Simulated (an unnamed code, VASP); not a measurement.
**Si2MoN4: VASP beside the unnamed code**

```
N Si Mo
1.0
     2.89399    0.00000    0.00000
    -1.44699    2.50627    0.00000
     0.00000    0.00000   37.80000
N Si Mo
4 2 1
Direct
  0.33333 0.66667 0.18535
  0.66667 0.33333 0.24489
  0.66667 0.33333 0.31067
  0.33333 0.66667 0.37021
  0.66667 0.33333 0.19886
  0.66667 0.33333 0.35670
  0.00000 0.00000 0.27778
```

Alike in both runs: functional PBE; dispersion D3(BJ); k mesh 18 × 18 × 1; occupations gaussian, width 0.03 eV; no spin polarisation.

The unnamed code relaxed the structure, and its values are those at the end. VASP's run is a single point on that final structure, the one shown.

|  | VASP | unnamed code |
| --- | --- | --- |
| version | VASP 6.6.1 | unnamed code |
| potentials or method | VASP PAW PBE potentials, release 64 (N, Si, Mo_sv) | scalar-relativistic, plane waves, PAW |
| plane-wave cutoff (eV) | 520 | 420 |
| valence electrons in the cell | 42 | 42 |

```csv
,VASP,unnamed code,unnamed code less VASP
gap on the k mesh at the Fermi level (eV),1.78,1.78,-0.004
least direct gap on the mesh (eV),2.10,2.10,-0.001
rms of the force components (eV/Å),0.013,0.000,-0.0132
```

The unnamed code's warnings: slab cell height set, structure snapped to symmetry.

Time and hardware:

|  | VASP | unnamed code |
| --- | --- | --- |
| wall time | not given | 67 s |
| run on | 1 core | 4 threads |
| processor | virtual AMD Turin | Intel Xeon Platinum 8375C (Ice Lake) |
| launch command | `mpirun -np 1 vasp_std > vasp.out` | `dft run input.yaml --threads 4 --pin off --max-ram 11264MiB --backend cpu --events-out ev --progress --plain --runs-dir out` |

Each time is that of a single run on a shared host, so it is rough. The unnamed code's time covers its whole relaxation, of 8 steps. The unnamed code was a development build. These times show the scale of the cost.
